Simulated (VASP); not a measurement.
Here is a VASP 6.6.1 calculation.

The input INCAR:

```
SYSTEM = SiS2
  ALGO = Normal
  EDIFF = 1E-6
  ENCUT = 500
  GGA = PS
  GGA_COMPAT = .False.
  ISIF = 2
  ISMEAR = 0
  LASPH = .True.
  LCHARG = .False.
  LREAL = .False.
  LWAVE = .False.
  NBANDS = 25
  NELM = 120
  PREC = Accurate
  SIGMA = 0.02
```

Contents of KPOINTS:

```
k-points
0
Gamma
  6 6 6
  0 0 0
```

POSCAR

```
SiS2
1.0
   -2.6587290340      2.6587290340      4.3285775613
    2.6587290340     -2.6587290340      4.3285775613
    2.6587290340      2.6587290340     -4.3285775613
Si S
2 4
Direct
    0.0000000000      0.0000000000      0.0000000000
    0.7500000000      0.2500000000      0.5000000000
    0.3750000000      0.3635731398      0.4885731398
    0.6364268602      0.1250000000      0.0114268602
    0.8750000000      0.8864268602      0.5114268602
    0.1135731398      0.6250000000      0.9885731398
```

Potentials or basis: VASP PAW PBE potentials, release 64 (Si, S).

Launch:

```sh
$ cat potpaw_PBE.64/Si/POTCAR potpaw_PBE.64/S/POTCAR > POTCAR
$ mpirun -np 1 vasp_std > vasp.out
```

(1) What does it give for the band gap on the k mesh?

(2) What does it give for the largest force?

(3) Estimate the pressure.

Results:

(1) 2.57 eV (least direct gap 2.63 eV).

(2) 0.013 eV/Å.

(3) 1.7 GPa.

Caveat: the PAW data sets were made with another functional, which shifts forces and pressure a little.

The PBEsol single point behind this (6 atoms in its input) took 2.9 min on one MPI rank of AMD EPYC 7R13. The host was shared with other jobs, which can slow a run.
